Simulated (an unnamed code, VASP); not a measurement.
CsCl: VASP beside the unnamed code

The input INCAR:

```
SYSTEM = CsCl
PREC = Accurate
ENCUT = 500
EDIFF = 1E-6
ISMEAR = 0
SIGMA = 0.05
LREAL = .False.
LASPH = .True.
NELM = 120
ALGO = Normal
ISIF = 2
LWAVE = .False.
LCHARG = .False.
GGA = PS
NBANDS = 15
GGA_COMPAT = .False.
```

The input KPOINTS:

```
regular mesh
0
Gamma
  4 4 4
  0 0 0
```

The input POSCAR:

```
CsCl
1.0
    0.0000000000      3.7370728224      3.7370728224
    3.7370728224      0.0000000000      3.7370728224
    3.7370728224      3.7370728224      0.0000000000
Cs Cl
1 1
Direct
    0.0000000000      0.0000000000      0.0000000000
    0.2500000000      0.2500000000      0.2500000000
```

Input for the unnamed code:

```yaml
crystal:
  lattice:
    - [0.0, 3.7370728224, 3.7370728224]
    - [3.7370728224, 0.0, 3.7370728224]
    - [3.7370728224, 3.7370728224, 0.0]
  atoms:
    - { symbol: Cs, position: [0.0, 0.0, 0.0] }
    - { symbol: Cl, position: [0.25, 0.25, 0.25] }
basis:
  ecutwfc: 420
kpoints:
  mp_grid: { grid: [4, 4, 4] }
hamiltonian:
  xc: pbesol
scf:
  occupations: { method: gaussian, width: 0.05 }
output:
  forces: true
  stress: true
  eigenvalues: true
```

Alike in both runs: task single point; functional PBEsol; k mesh 4 × 4 × 4; occupations gaussian, width 0.05 eV; no spin polarisation.

```csv
,VASP,unnamed code
version,VASP 6.6.1,unnamed code
potentials or method,"VASP PAW PBE potentials, release 64 (Cs_sv, Cl), cutoff 500 eV","scalar-relativistic, plane waves, PAW"
valence electrons in the cell,16,16
```

The unnamed code gave:

```
gap on the k mesh at the Fermi level (eV) : 4.55
least direct gap on the mesh (eV)         : 4.93
pressure (GPa)                            : 0.8
```

**Question.** Which values does VASP return?

**Answer.** gap on the k mesh at the Fermi level (eV): 4.55; least direct gap on the mesh (eV): 4.93; pressure (GPa): 0.9.

VASP's potentials were made for PBE, not for PBEsol. With one functional, cell and mesh, what is left measures potentials, basis and numerics.

Spin-orbit coupling is off throughout.

Time and hardware:

|  | VASP | unnamed code |
| --- | --- | --- |
| wall time | not given | 2.4 s |
| run on | 1 core | 1 thread |
| processor | Intel Xeon Platinum 8488C (Sapphire Rapids) | not recorded |
| launch command | `mpirun -np 1 vasp_std > vasp.out` | `dft run input.yaml --threads 1 --pin off --max-ram 1228MiB --backend cpu --events-out ev --progress --plain --runs-dir out` |

Each time is that of a single run on a host shared with other jobs, which can slow it. A run may also have computed things that aren't shown. The unnamed code was a development build.
